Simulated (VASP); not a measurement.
InSb, 2 atoms in the cell. It takes space group R3m (No. 160, trigonal). The conventional cell has a = 4.684 Å, b = 4.684 Å, c = 11.285 Å, α = 90.00°, β = 90.00°, γ = 120.00°. Within 3.7 Å of In (site symmetry 3m) lie 4 Sb at 2.84 to 2.86 Å. Sb (site symmetry 3m) has 4 In at 2.84 to 2.86 Å within 3.7 Å.  This cell differs from its parent crystal: epitaxial 111 strain +1.0%.

```yaml
Program: VASP 6.6.1
Task: single point
Functional: r2SCAN
Potentials_or_basis: VASP PAW PBE potentials, release 64 (In_d, Sb_d_GW)
Cutoff: 550 eV
k_mesh: 6 × 6 × 6
Occupations: fermi-dirac, width 0.02 eV
Spin: no spin polarisation
Dipole_correction: no
Further_INCAR_settings: ALGO = Normal; EDIFF = 1e-06; NBANDS = 21
```

Potentials or basis: VASP PAW PBE potentials, release 64 (In_d, Sb_d_GW).

Command:

```console
$ cat potpaw_PBE.64/In_d/POTCAR potpaw_PBE.64/Sb_d_GW/POTCAR > POTCAR
$ cp INCAR.step1 INCAR
$ mpirun -np 1 vasp_std > vasp.out
$ cp INCAR.step2 INCAR
$ mpirun -np 1 vasp_std > vasp.out
```

Hardware: 1 thread of Intel(R) Xeon(R) Platinum 8488C (Sapphire Rapids), on a shared host.

Q: How long does it take, and how much memory?

A: Run time: 2.4 min on 1 thread of Intel(R) Xeon(R) Platinum 8488C (Sapphire Rapids), on a shared host, peak memory 0.26 GiB. Counts: k points 32.
